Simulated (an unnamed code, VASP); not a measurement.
**One calculation of S, two programs**

```
CELL_PARAMETERS angstrom
2.39221 0.00000 0.00000
0.00000 2.39221 0.00000
0.00000 0.00000 2.39223
ATOMIC_POSITIONS crystal
S 0.00000 0.00000 0.00000
```

Alike in both runs: task relaxation of cell and atoms; functional PBEsol; k mesh 8 × 8 × 8; occupations gaussian, width 0.1 eV; no spin polarisation.

```csv
,VASP,unnamed code
version,VASP 6.6.1,unnamed code
potentials or method,"VASP PAW PBE potentials, release 64 (S), cutoff 600 eV","scalar-relativistic, plane waves, PAW"
valence electrons in the cell,6,6
```

VASP gave:

- gap on the k mesh at the Fermi level, each at its own relaxed structure (eV): none
- relaxed volume (Å³/atom): 16.66
- relaxed cell length with the largest relative difference (Å): 2.554

Task: What did the unnamed code give for the same quantities?

Result: gap on the k mesh at the Fermi level, each at its own relaxed structure (eV): none; relaxed volume (Å³/atom): 16.55; relaxed cell length with the largest relative difference (Å): 2.548.

VASP's potentials were made for PBE, not for PBEsol. A gap of «none» marks a metal or a gap that the smearing closes. The unnamed code's warnings: near symmetry operations not taken.

Noted on VASP's run: the volume moved by over 15 %.

Cost of the runs:

|  | VASP | unnamed code |
| --- | --- | --- |
| wall time | not given | 3.7 s |
| run on | 1 core | 1 thread |
| processor | Intel Xeon 8259CL | Intel Xeon at 2.7 GHz |
| launch command | `mpirun -np 1 vasp_std > vasp.out` | `dft run input.yaml --threads 1 --pin off --max-ram 2560MiB --backend cpu --events-out ev --progress --plain --runs-dir out` |

Each time is that of a single run on a shared host, so it is rough. The unnamed code's time covers its whole relaxation, of 5 steps. The unnamed code was a development build.
